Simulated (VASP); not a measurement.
# CoO (Fm-3m) in VASP: single point with r2SCAN

Aim: the single point of CoO with r2SCAN.

Program: VASP 6.6.1. These are calculated values, not measurements. Logs are shortened: lines on timing, memory, paths and dates and some standing lists are left out, and cuts for length are marked.

### Step 1. The cell of the first run

Symmetry: Fm-3m, No. 225, cubic system. The conventional cell has a = 4.263 Å, b = 4.263 Å, c = 4.263 Å, α = 90.00°, β = 90.00°, γ = 90.00°. Co (site symmetry m-3m) has 6 O at 2.13 Å within 2.8 Å. Within 2.8 Å of O (site symmetry m-3m) lie 6 Co at 2.13 Å.

### Step 2. Single point, r2SCAN, collinear spin, ferromagnetic start

POSCAR

```
CoO
1.0
    0.0000000000      2.1315000000      2.1315000000
    2.1315000000      0.0000000000      2.1315000000
    2.1315000000      2.1315000000      0.0000000000
Co O
1 1
Direct
    0.0000000000      0.0000000000      0.0000000000
    0.5000000000      0.5000000000      0.5000000000
```

INCAR.step1

```
SYSTEM = CoO
PREC     = Accurate       ! precision mode
ENCUT    = 660            ! plane-wave cutoff, eV
ISMEAR   = 1              ! smearing method
SIGMA    = 0.15           ! smearing width, eV
LREAL    = .FALSE.        ! projectors in reciprocal space
LASPH    = .TRUE.         ! aspherical terms in the spheres
NELM     = 200            ! most SCF steps
ISPIN    = 2              ! spin polarisation
MAGMOM   = 1.8 0          ! initial moments
LMAXMIX  = 4              ! l up to which the mixer works
NBANDS   = 18             ! bands
GGA      = PE             ! functional
ALGO     = Normal         ! electronic algorithm
EDIFF    = 1E-5           ! SCF threshold, eV
LWAVE    = .TRUE.         ! write WAVECAR
LCHARG   = .FALSE.        ! write CHGCAR
GGA_COMPAT= .FALSE.
```

INCAR.step2

```
SYSTEM = CoO
PREC     = Accurate       ! precision mode
ENCUT    = 660            ! plane-wave cutoff, eV
EDIFF    = 1E-6           ! SCF threshold, eV
ISMEAR   = 1              ! smearing method
SIGMA    = 0.15           ! smearing width, eV
LREAL    = .FALSE.        ! projectors in reciprocal space
LASPH    = .TRUE.         ! aspherical terms in the spheres
NELM     = 200            ! most SCF steps
ALGO     = Normal         ! electronic algorithm
ISIF     = 2              ! what is computed and relaxed
LWAVE    = .FALSE.        ! write WAVECAR
LCHARG   = .FALSE.        ! write CHGCAR
ISPIN    = 2              ! spin polarisation
MAGMOM   = 1.8 0          ! initial moments
LORBIT   = 11             ! projections on sites
LMAXMIX  = 4              ! l up to which the mixer works
METAGGA  = R2SCAN         ! meta-GGA
LMIXTAU  = .TRUE.       
NBANDS   = 18             ! bands
ISTART   = 1            
GGA_COMPAT= .FALSE.
```

KPOINTS

```
regular mesh
0
G
  7 7 7
  0 0 0
```

Potentials or basis: VASP PAW PBE potentials, release 64 (Co, O).

Command:

```
cat potpaw_PBE.64/Co/POTCAR potpaw_PBE.64/O/POTCAR > POTCAR
cp INCAR.step1 INCAR
mpirun -np 1 vasp_std > vasp.out
cp INCAR.step2 INCAR
mpirun -np 1 vasp_std > vasp.out
```

OUTCAR:

```text
SYSTEM = CoO
   PREC = Accurate
   ENCUT = 660
   EDIFF = 1E-6
   ISMEAR = 1
   LREAL = .FALSE.
   LASPH = .TRUE.
   NELM = 200
   ISIF = 2
   ISPIN = 2
   LORBIT = 11
   METAGGA = R2SCAN
   ISTART = 1

 ion  position               nearest neighbor table
   1  0.000  0.000  0.000-   2 2.13   2 2.13   2 2.13   2 2.13   2 2.13   2 2.13
   2  0.500  0.500  0.500-   1 2.13   1 2.13   1 2.13   1 2.13   1 2.13   1 2.13

  LATTYP: Found a face centered cubic cell.
 ALAT       =     4.2630000000

  Lattice vectors:

 A1 = (   0.0000000000,   2.1315000000,   2.1315000000)
 A2 = (   2.1315000000,   0.0000000000,   2.1315000000)
 A3 = (   2.1315000000,   2.1315000000,   0.0000000000)

Analysis of symmetry for initial positions (statically):
=====================================================================
 Subroutine PRICEL returns:
 Original cell was already a primitive cell.

 Routine SETGRP: Setting up the symmetry group for a
 face centered cubic supercell.

 Subroutine GETGRP returns: Found 48 space group operations
 (whereof 48 operations were pure point group operations)
 out of a pool of 48 trial point group operations.

The static configuration has the point symmetry O_h .

Analysis of symmetry for dynamics (positions and initial velocities):
=====================================================================
 Subroutine PRICEL returns:
 Original cell was already a primitive cell.

 Routine SETGRP: Setting up the symmetry group for a
 face centered cubic supercell.

 Subroutine GETGRP returns: Found 48 space group operations
 (whereof 48 operations were pure point group operations)
 out of a pool of 48 trial point group operations.

The dynamic configuration has the point symmetry O_h .

Analysis of structural, dynamic, and magnetic symmetry:
=====================================================================
 Subroutine PRICEL returns:
 Original cell was already a primitive cell.

 Routine SETGRP: Setting up the symmetry group for a
 face centered cubic supercell.

 Subroutine GETGRP returns: Found 48 space group operations
 (whereof 48 operations were pure point group operations)
 out of a pool of 48 trial point group operations.

The overall configuration has the point symmetry O_h .

 Subroutine INISYM returns: Found 48 space group operations
 (whereof 48 operations are pure point group operations),
 and found     1 'primitive' translations

----------------------------------------------------------------------------------------

                                     Primitive cell

  volume of cell :      19.3681

  direct lattice vectors                    reciprocal lattice vectors
     0.000000000  2.131500000  2.131500000    -0.234576589  0.234576589  0.234576589
     2.131500000  0.000000000  2.131500000     0.234576589 -0.234576589  0.234576589
     2.131500000  2.131500000  0.000000000     0.234576589  0.234576589 -0.234576589

  length of vectors
     3.014396208  3.014396208  3.014396208     0.406298571  0.406298571  0.406298571

  position of ions in fractional coordinates (direct lattice)
     0.000000000  0.000000000  0.000000000
     0.500000000  0.500000000  0.500000000

  ion indices of the primitive-cell ions
   primitive index   ion index
                 1           1
                 2           2

----------------------------------------------------------------------------------------

 KPOINTS: regular mesh

Automatic generation of k-mesh.
 Grid dimensions read from file:
 generate k-points for:    7    7    7

 Generating k-lattice:

  Cartesian coordinates                     Fractional coordinates (reciprocal lattice)
    -0.033510941  0.033510941  0.033510941     0.142857143  0.000000000  0.000000000
     0.033510941 -0.033510941  0.033510941     0.000000000  0.142857143  0.000000000
     0.033510941  0.033510941 -0.033510941     0.000000000  0.000000000  0.142857143

  Length of vectors
     0.058042653  0.058042653  0.058042653

  Shift w.r.t. Gamma in fractional coordinates (k-lattice)
     0.000000000  0.000000000  0.000000000

 Subroutine IBZKPT returns following result:
 ===========================================

 Found     20 irreducible k-points:

 Following reciprocal coordinates:
            Coordinates               Weight
  0.000000  0.000000  0.000000      1.000000
  0.142857  0.000000  0.000000      8.000000
  0.285714  0.000000  0.000000      8.000000
  0.428571  0.000000  0.000000      8.000000
  0.142857  0.142857  0.000000      6.000000
  0.285714  0.142857  0.000000     24.000000
[... 12 lines left out ...]
 -0.428571  0.428571  0.142857     24.000000
 -0.285714  0.428571  0.142857     24.000000
   k-points           NKPTS =     20   k-points in BZ     NKDIM =     20   number of bands    NBANDS=     18
   number of dos      NEDOS =    301   number of ions     NIONS =      2
   total plane-waves  NPLWV =  21952
   dimension x,y,z NGX =    28 NGY =   28 NGZ =   28
   dimension x,y,z NGXF=    56 NGYF=   56 NGZF=   56
   ions per type =               1   1
   NGX,Y,Z   is equivalent  to a cutoff of  15.44, 15.44, 15.44 a.u.
   NGXF,Y,Z  is equivalent  to a cutoff of  30.88, 30.88, 30.88 a.u.
 SYSTEM =  CoO
   PREC   = accura    normal or accurate (medium, high low for compatibility)
   ISTART =      1    job   : 0-new  1-cont  2-samecut
   ICHARG =      0    charge: 1-file 2-atom 10-const
   ISPIN  =      2    spin polarized calculation?
   LNONCOLLINEAR =      F non collinear calculations
   LSORBIT =      F    spin-orbit coupling
   LASPH  =      T    aspherical Exc in radial PAW
   ENCUT  =  660.0 eV  48.51 Ry    6.96 a.u.   6.31  6.31  6.31*2*pi/ulx,y,z
   NELM   =    200;   NELMIN=  2; NELMDL=  0     # of ELM steps
   EDIFF  = 0.1E-05   stopping-criterion for ELM
   LREAL  =      F    real-space projection
[... 7 lines left out ...]
   TEBEG  =    0.0;   TEEND  =   0.0 temperature during run
   PSTRESS=    0.0 pullay stress
   NELECT =      15.0000    total number of electrons
   NUPDOWN=      -1.0000    fix difference up-down
   EMIN   =  10.00;   EMAX   =-10.00  energy-range for DOS
   EFERMI =   0.00;   METHOD = LEGACY
   ISMEAR =     1;   SIGMA  =   0.15  broadening in eV -4-tet -1-fermi 0-gaus
   EFERMI_NEDOS =   21; number of points for ismear=-14 and -15
   IALGO  =     38    algorithm
   IMIX   =      4    mixing-type and parameters
     AMIX     =   0.40;   BMIX     =  1.00
     AMIX_MAG =   1.60;   BMIX_MAG =  1.00
  volume/ion in A,a.u.               =       9.68        65.35
  Fermi-wavevector in a.u.,A,eV,Ry     =   1.503407  2.841027 30.752334  2.260233
  Thomas-Fermi vector in A             =   2.614521
   LORBIT       =     11    0 simple, 1 ext, 2 COOP (PROOUT), +10 PAW based schemes
   METAGGA = R2SCAN    functional components
   LHFCALC =     F    Hartree Fock is set to
   AEXX    =    0.0000 exact exchange contribution
   IVDW    =     0    specifies the selected vdW correction
   LEPSILON=     F    determine dielectric tensor
   LRPA    =     F    only Hartree local field effects (RPA)
 spin polarized calculation
 Methfessel and Paxton  Order N= 1 SIGMA  =   0.15
  energy-cutoff  :      660.00
  volume of cell :       19.37
 maximum number of plane-waves:       757
 NGX is ok and might be reduce to    28

 number of electron      14.9999998 magnetization       3.0000386

 Free energy of the ion-electron system (eV)
  ---------------------------------------------------
  ext. energy  EPLUGINS =         0.00000000
  ---------------------------------------------------
  free energy    TOTEN  =       -21.05246460 eV

  energy without entropy =      -21.05018482  energy(sigma->0) =      -21.05170468

 E-fermi :   7.7379     XC(G=0): -13.0812

 val. band max:        7.6926381862   @ k =   0.4286   0.1429   0.0000
 cond. band min:       7.7387111547   @ k =  -0.2857   0.1429   0.0000
 fundamental gap:      0.0460729684
 Fermi energy:         7.7378651959

 spin component 1

 k-point     1 :       0.0000    0.0000    0.0000
  band No.  band energies     occupation
      1     -13.4954      1.00000
      2       3.7144      1.00000
      3       3.7144      1.00000
      4       4.1215      1.00000
      5       4.1215      1.00000
      6       4.1215      1.00000
[... 10 lines left out ...]
     17      30.0858      0.00000
     18      33.3464      0.00000
[... 379 lines left out ...]
 k-point    20 :      -0.2857    0.4286    0.1429
  band No.  band energies     occupation
      1     -12.2269      1.00000
      2       1.0304      1.00000
      3       1.2643      1.00000
      4       1.6205      1.00000
      5       4.3695      1.00000
      6       4.9082      1.00000
[... 10 lines left out ...]
     17      38.4309      0.00000
     18      38.5233      0.00000
 Fermi energy:         7.7378651959

 spin component 2

 k-point     1 :       0.0000    0.0000    0.0000
  band No.  band energies     occupation
      1     -12.9412      1.00000
      2       5.1747      1.00000
      3       5.1747      1.00000
      4       5.1747      1.00000
      5       6.6325      1.00000
      6       6.6326      1.00000
[... 10 lines left out ...]
     17      31.3507      0.00000
     18      34.5681      0.00000
[... 379 lines left out ...]
 k-point    20 :      -0.2857    0.4286    0.1429
  band No.  band energies     occupation
      1     -11.5460      1.00000
      2       1.8902      1.00000
      3       1.8998      1.00000
      4       3.0686      1.00000
      5       7.1919      1.00000
      6       7.5242      1.03086
[... 10 lines left out ...]
     17      39.0684      0.00000
     18      39.9066      0.00000

------------------------ aborting loop because EDIFF is reached ----------------------------------------

  FORCE on cell =-STRESS in cart. coord.  units (eV):
  Direction    XX          YY          ZZ          XY          YZ          ZX
  --------------------------------------------------------------------------------------
  -------------------------------------------------------------------------------------
  Total       -0.9566079     -0.9566079     -0.9566079      0.0000000     -0.0000000      0.0000000
  in kB      -79.1331637    -79.1331637    -79.1331637      0.0000000     -0.0000000      0.0000000
  external PRESSURE =     -79.1331637 kB  Pullay stress =       0.0000000 kB

 VOLUME and BASIS-vectors are now :
 -----------------------------------------------------------------------------
  energy-cutoff  :      660.00
  volume of cell :       19.37
      direct lattice vectors                 reciprocal lattice vectors
     0.000000000  2.131500000  2.131500000    -0.234576589  0.234576589  0.234576589
     2.131500000  0.000000000  2.131500000     0.234576589 -0.234576589  0.234576589
     2.131500000  2.131500000  0.000000000     0.234576589  0.234576589 -0.234576589

 POSITION                                       TOTAL-FORCE (eV/Angst)
 -----------------------------------------------------------------------------------
      0.00000      0.00000      0.00000         0.000000     -0.000000      0.000000
      2.13150      2.13150      2.13150         0.000000      0.000000     -0.000000
 -----------------------------------------------------------------------------------
    total drift:                                0.000000      0.000000      0.000000

  FREE ENERGIE OF THE ION-ELECTRON SYSTEM (eV)
  ---------------------------------------------------
  free  energy   TOTEN  =       -21.0524646040 eV

  energy  without entropy=      -21.0501848230  energy(sigma->0) =      -21.05170468

 total charge

# of ion       s       p       d       tot
------------------------------------------
    1        0.295   0.364   7.102   7.762
    2        1.552   3.477   0.000   5.029
--------------------------------------------------
tot          1.847   3.840   7.102  12.790

 magnetization (x)

# of ion       s       p       d       tot
------------------------------------------
    1        0.023   0.019   2.651   2.693
    2        0.029   0.260   0.000   0.289
--------------------------------------------------
tot          0.052   0.279   2.651   2.982
```

It took 3.1 min on 1 thread of Intel Xeon 8481C, shared host; peak memory 0.19 GiB.

What came out:

| Quantity | Value |
| --- | --- |
| Free energy | -21.0525 eV |
| Pressure | -7.9 GPa |
| Band gap on the k mesh | zero (filled and empty bands overlap) |
| Net moment | 3.00 μB per cell |
| Site moments | Co +2.69; O +0.29 μB |
| Valence electrons inside the program's atomic spheres | Co 7.76; O 5.03 |

Caveat: the k points lie up to 0.36 Å⁻¹ apart, too coarse for converged energies and pressures of a metal; the PAW data sets were made with another functional, which shifts forces and pressure a little; a cell with one magnetic atom can't hold antiferromagnetic order, which such compounds often take; semilocal functionals often make such compounds metallic where correlation or magnetic order opens a gap, which also shifts bond lengths.

The gap in the log of VASP goes by the Fermi energy; the results here count the filled bands.